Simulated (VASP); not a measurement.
A run of VASP 6.6.1 is set up as follows.

The input INCAR:

```
SYSTEM = Si16C16O
PREC = Accurate ; ENCUT = 520
EDIFF = 1E-6 ; ISMEAR = -1
SIGMA = 0.01 ; LREAL = Auto
LASPH = .True. ; NELM = 120
ALGO = Normal ; ISIF = 2
LWAVE = .False. ; LCHARG = .True.
GGA = PE ; LELF = .True.
LVHAR = .True. ; NBANDS = 89
NELECT = 136.0 ; GGA_COMPAT = .False.
```

KPOINTS

```
Automatic mesh
0
Gamma
  1 1 1
  0.25 0.25 0.25
```

The input POSCAR:

```
Si16C16O
1.0
   -4.3797050000      4.3797050000     -4.3797050000
    4.3797050000      4.3797050000      4.3797050000
    4.3797050000     -4.3797050000     -4.3797050000
Si C O
16 16 1
Direct
   -0.0002980794     -0.0043161583      0.7465843019
   -0.0002993352      0.2466191216      0.4956498212
   -0.0002981936      0.4998165402      0.2398225451
   -0.0002986503      0.7398651279     -0.0002173662
    0.2506359447      0.0039476403      0.5039168163
    0.2529010516      0.2488830869      0.2529831347
    0.2397484534      0.4998160835     -0.0002179371
    0.2528988825      0.7530125887      0.7488491805
    0.5038324499      0.0039488961      0.2507185986
    0.4955685372      0.2466176375     -0.0002161104
    0.4955692221      0.4998134578      0.7465823611
    0.5038345048      0.7507513634      0.5039163597
    0.7465019904     -0.0043183274     -0.0002167954
    0.7596607534      0.2597749163      0.7597423799
    0.7465058720      0.4998169968      0.4956503920
    0.7487678965      0.7530148720      0.2529822214
   -0.0002980794     -0.0003778793     -0.0002165671
   -0.0002991069      0.2337337789      0.7336994158
   -0.0002975086      0.4998165402      0.4995850177
   -0.0002981936      0.7659006714      0.2658651667
    0.2497015210     -0.0001839165      0.7497846316
    0.2497014068      0.2498146565      0.4997827479
    0.2657866226      0.4998166543      0.2658623126
    0.2657826269      0.7658972465     -0.0002156538
    0.4998978242      0.0000125579      0.4999802498
    0.4997013497      0.2498163689      0.2497833758
    0.4995078436      0.4998167685     -0.0002178229
    0.4997021489      0.7498146565      0.7497831475
    0.7496996944     -0.0001844873      0.2497829192
    0.7336172185      0.2337312673     -0.0002155396
    0.7336212142      0.4998157410      0.7336989592
    0.7497012927      0.7498167114      0.4997824054
   -0.0002992211      0.4998171110     -0.0002166813
```

Potentials or basis: VASP PAW PBE potentials, release 64 (Si, C, O).

The run is started by

```sh
$ cat potpaw_PBE.64/Si/POTCAR potpaw_PBE.64/C/POTCAR potpaw_PBE.64/O/POTCAR > POTCAR
$ mpirun -np 1 vasp_std > vasp.out
```

**Question.** Predict the largest force.

**Answer.** 0.027 eV/Å.

Forces in eV/Å, atoms in the order of the input:
```
Si   0.004  0.005  0.005
Si   0.004 -0.005 -0.005
Si   0.016 -0.016 -0.016
Si   0.016  0.016  0.016
Si  -0.004 -0.005  0.005
Si   0.005  0.005  0.004
Si  -0.016  0.016 -0.016
Si   0.005 -0.004 -0.005
Si  -0.005 -0.004  0.005
Si  -0.005  0.004 -0.005
Si  -0.005  0.005 -0.004
Si  -0.005 -0.005  0.004
Si   0.005  0.004  0.005
Si  -0.016 -0.016  0.016
Si   0.005 -0.005 -0.004
Si  -0.004  0.005 -0.005
C   -0.001 -0.001 -0.001
C   -0.004  0.000  0.000
C   -0.001  0.001  0.001
C    0.004  0.000  0.000
C    0.000  0.000  0.000
C    0.000  0.000  0.000
C    0.000  0.000 -0.004
C    0.000  0.004  0.000
C    0.001  0.001 -0.001
C    0.000  0.000  0.000
C    0.001 -0.001  0.001
C    0.000  0.000  0.000
C    0.000  0.000  0.000
C    0.000 -0.004  0.000
C    0.000  0.000  0.004
C    0.000  0.000  0.000
O    0.000  0.000  0.000
```

Caveat: the k points lie up to 1.01 Å⁻¹ apart, too coarse for converged energies, forces and pressures; the cell carries a net charge on a neutralising background, which shifts energy and pressure.

The PBE single point behind this (33 atoms in its input) took 2 min (wall time) on one MPI rank of Intel Xeon 8481C. The host was shared with other jobs.
